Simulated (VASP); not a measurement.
# V (P6/mmm) in VASP: single point with PBE

Aim: the single point of V with PBE.

Everything below comes from runs of VASP 6.6.1. Logs are shortened: lines on timing, memory, paths and dates and some standing lists are left out, and cuts for length are marked.

## (1) The cell of the first run

It takes space group P6/mmm (No. 191, hexagonal). The conventional cell has a = 2.017 Å, b = 2.017 Å, c = 1.909 Å, α = 90.00°, β = 90.00°, γ = 120.00°. Within 2.5 Å of V (site symmetry 6/mmm) lie 8 V at 1.91 to 2.02 Å.

This isn't the form of V at room conditions, which is bcc.

## (2) Single point, PBE

INCAR reads:

```
SYSTEM = V
PREC = Accurate
ENCUT = 500
EDIFF = 1E-6
ISMEAR = -1
SIGMA = 0.08
LREAL = .FALSE.
LASPH = .TRUE.
NELM = 120
ALGO = Normal
ISIF = 2
LWAVE = .FALSE.
LCHARG = .FALSE.
GGA = PE
NBANDS = 12
GGA_COMPAT = .FALSE.
```

KPOINTS reads:

```
Automatic mesh
0
G
  22 22 20
  0 0 0
```

POSCAR reads:

```
V
1.0
    2.0168063499      0.0000000000      0.0000000000
   -1.0084031750      1.7466055335      0.0000000000
    0.0000000000      0.0000000000      1.9087211647
V
1
Direct
    0.0000000000      0.0000000000      0.0000000000
```

Potentials or basis: VASP PAW PBE potentials, release 64 (V_sv).

On the command line:

```sh
$ cat potpaw_PBE.64/V_sv/POTCAR > POTCAR
$ mpirun -np 1 vasp_std > vasp.out
```

OUTCAR:

```text
SYSTEM = V
   PREC = Accurate
   ENCUT = 500
   EDIFF = 1E-6
   ISMEAR = -1
   LREAL = .FALSE.
   LASPH = .TRUE.
   NELM = 120
   ISIF = 2
   GGA = PE

 ion  position               nearest neighbor table
   1  0.000  0.000  0.000-

  LATTYP: Found a hexagonal cell.
 ALAT       =     2.0168063499
 C/A-ratio  =     0.9464077524

  Lattice vectors:

 A1 = (   2.0168063499,   0.0000000000,   0.0000000000)
 A2 = (  -1.0084031750,   1.7466055335,   0.0000000000)
 A3 = (   0.0000000000,   0.0000000000,   1.9087211647)

Analysis of symmetry for initial positions (statically):
=====================================================================
 Subroutine PRICEL returns:
 Original cell was already a primitive cell.

 Routine SETGRP: Setting up the symmetry group for a
 hexagonal supercell.

 Subroutine GETGRP returns: Found 24 space group operations
 (whereof 24 operations were pure point group operations)
 out of a pool of 24 trial point group operations.

The static configuration has the point symmetry D_6h.

Analysis of symmetry for dynamics (positions and initial velocities):
=====================================================================
 Subroutine PRICEL returns:
 Original cell was already a primitive cell.

 Routine SETGRP: Setting up the symmetry group for a
 hexagonal supercell.

 Subroutine GETGRP returns: Found 24 space group operations
 (whereof 24 operations were pure point group operations)
 out of a pool of 24 trial point group operations.

The dynamic configuration has the point symmetry D_6h.

 Subroutine INISYM returns: Found 24 space group operations
 (whereof 24 operations are pure point group operations),
 and found     1 'primitive' translations

----------------------------------------------------------------------------------------

                                     Primitive cell

  volume of cell :       6.7236

  direct lattice vectors                    reciprocal lattice vectors
     2.016806350  0.000000000  0.000000000     0.495833425  0.286269561  0.000000000
    -1.008403175  1.746605533  0.000000000     0.000000000  0.572539123  0.000000000
     0.000000000  0.000000000  1.908721165     0.000000000  0.000000000  0.523910993

  length of vectors
     2.016806350  2.016806350  1.908721165     0.572539123  0.572539123  0.523910993

[... 83 lines left out ...]
   NFREE  =      0    steps in history (QN), initial steepest desc. (CG)
   ISIF   =      2    stress and relaxation
   ISYM   =      2    0-nonsym 1-usesym 2-fastsym
   POTIM  = 0.5000    time-step for ionic-motion
   TEBEG  =    0.0;   TEEND  =   0.0 temperature during run
   PSTRESS=    0.0 pullay stress
   NELECT =      13.0000    total number of electrons
   NUPDOWN=      -1.0000    fix difference up-down
   EMIN   =  10.00;   EMAX   =-10.00  energy-range for DOS
   EFERMI =   0.00;   METHOD = LEGACY
   ISMEAR =    -1;   SIGMA  =   0.08  broadening in eV -4-tet -1-fermi 0-gaus
   EFERMI_NEDOS =   21; number of points for ismear=-14 and -15
   IALGO  =     38    algorithm
   IMIX   =      4    mixing-type and parameters
     AMIX     =   0.40;   BMIX     =  1.00
     AMIX_MAG =   1.60;   BMIX_MAG =  1.00
  volume/ion in A,a.u.               =       6.72        45.37
  Fermi-wavevector in a.u.,A,eV,Ry     =   2.039492  3.854082 56.593836  4.159530
  Thomas-Fermi vector in A             =   3.045194
   LORBIT       =      0    0 simple, 1 ext, 2 COOP (PROOUT), +10 PAW based schemes
   GGA     = PE    functional components
   LHFCALC =     F    Hartree Fock is set to
   AEXX    =    0.0000 exact exchange contribution
   IVDW    =     0    specifies the selected vdW correction
   LEPSILON=     F    determine dielectric tensor
   LRPA    =     F    only Hartree local field effects (RPA)
 non-spin polarized calculation
  energy-cutoff  :      500.00
  volume of cell :        6.72
 maximum number of plane-waves:       184
 NGX is ok and might be reduce to    16

 number of electron      13.0000005 magnetization

 Free energy of the ion-electron system (eV)
  ---------------------------------------------------
  ext. energy  EPLUGINS =         0.00000000
  ---------------------------------------------------
  free energy    TOTEN  =        -2.33087588 eV

  energy without entropy =       -2.31690791  energy(sigma->0) =       -2.32389189

 E-fermi :  21.9743     XC(G=0): -17.1300

 val. band max:       21.9725434751   @ k =   0.2727   0.2273   0.3000
 cond. band min:      21.9743406679   @ k =   0.4091   0.0455   0.4500
 fundamental gap:      0.0017971928
 Fermi energy:        21.9743094711

 k-point     1 :       0.0000    0.0000    0.0000
  band No.  band energies     occupation
      1     -44.1907      2.00000
      2     -13.3565      2.00000
      3     -13.2044      2.00000
      4     -13.2044      2.00000
      5      15.5793      2.00000
      6      15.8422      2.00000
      7      21.2732      1.99969
      8      21.2732      1.99969
      9      29.6155      0.00000
     10      29.6155      0.00000
     11      43.9111      0.00000
     12      51.6125      0.00000
[... 331 lines left out ...]
 k-point    24 :       0.1364    0.0909    0.0000
  band No.  band energies     occupation
      1     -43.5137      2.00000
      2     -15.6000      2.00000
      3     -13.8471      2.00000
      4     -13.0645      2.00000
      5      16.6300      2.00000
      6      18.1653      2.00000
      7      19.4486      2.00000
      8      24.1972      0.00000
      9      27.4793      0.00000
     10      29.1424      0.00000
     11      47.3254      0.00000
     12      53.2909      0.00000

 [... further k-points ...]

------------------------ aborting loop because EDIFF is reached ----------------------------------------

  FORCE on cell =-STRESS in cart. coord.  units (eV):
  Direction    XX          YY          ZZ          XY          YZ          ZX
  --------------------------------------------------------------------------------------
  -------------------------------------------------------------------------------------
  Total       20.3943987     20.3943987     21.1112854     -0.0000000      0.0000000      0.0000000
  in kB     4859.8175683   4859.8175681   5030.6457855     -0.0000001      0.0000000      0.0000000
  external PRESSURE =    4916.7603073 kB  Pullay stress =       0.0000000 kB

 VOLUME and BASIS-vectors are now :
 -----------------------------------------------------------------------------
  energy-cutoff  :      500.00
  volume of cell :        6.72
      direct lattice vectors                 reciprocal lattice vectors
     2.016806350  0.000000000  0.000000000     0.495833425  0.286269561  0.000000000
    -1.008403175  1.746605533  0.000000000     0.000000000  0.572539123  0.000000000
     0.000000000  0.000000000  1.908721165     0.000000000  0.000000000  0.523910993

 POSITION                                       TOTAL-FORCE (eV/Angst)
 -----------------------------------------------------------------------------------
      0.00000      0.00000      0.00000         0.000000      0.000000      0.000000
 -----------------------------------------------------------------------------------
    total drift:                               -0.000000      0.000000     -0.000000

  FREE ENERGIE OF THE ION-ELECTRON SYSTEM (eV)
  ---------------------------------------------------
  free  energy   TOTEN  =        -2.3308758788 eV

  energy  without entropy=       -2.3169079085  energy(sigma->0) =       -2.32389189
```

OSZICAR:

```text
N       E                     dE             d eps       ncg     rms          rms(c)
DAV:   1     0.789994079805E+02    0.78999E+02   -0.67086E+03 14156   0.127E+03
DAV:   2    -0.168970137179E+01   -0.80689E+02   -0.77426E+02 14188   0.322E+02
DAV:   3    -0.245394247787E+01   -0.76424E+00   -0.76310E+00 14668   0.357E+01
DAV:   4    -0.245605117245E+01   -0.21087E-02   -0.21087E-02 14792   0.195E+00
DAV:   5    -0.245606356544E+01   -0.12393E-04   -0.12396E-04 14572   0.142E-01    0.552E+01
DAV:   6    -0.234601471657E+01    0.11005E+00   -0.11042E-01 14028   0.633E+00    0.296E+01
DAV:   7    -0.233188996638E+01    0.14125E-01   -0.39498E-02 14476   0.345E+00    0.250E+00
DAV:   8    -0.233094537380E+01    0.94459E-03   -0.10826E-02 13784   0.189E+00    0.351E-02
DAV:   9    -0.233089852246E+01    0.46851E-04   -0.90449E-05 14672   0.165E-01    0.447E-02
DAV:  10    -0.233087855604E+01    0.19966E-04   -0.64395E-06 14216   0.385E-02    0.840E-03
DAV:  11    -0.233087691631E+01    0.16397E-05   -0.34091E-07  7924   0.933E-03    0.105E-03
DAV:  12    -0.233087584769E+01    0.10686E-05   -0.37676E-08  6980   0.287E-03    0.245E-04
DAV:  13    -0.233087587876E+01   -0.31070E-07   -0.34726E-09  6992   0.819E-04
   1 F= -.23308759E+01 E0= -.23238919E+01  d E =-.139680E-01
```

Wall time 45 s (1 thread of Intel Xeon 8481C, shared host); peak memory 0.15 GiB.

Results:

```yaml
Free_energy: -2.3309 eV
Pressure: 491.7 GPa
Band_gap_on_the_k_mesh: zero (an odd number of electrons rules out a gap without spin polarisation)
```

Stress tensor (GPa, compression positive):
```
485.98   0.00   0.00
  0.00 485.98   0.00
  0.00   0.00 503.06
```

Caveat: atoms lie so close that the PAW spheres overlap strongly, which falsifies energies and pressures; the stress differs along the axes, from 486 to 503 GPa.
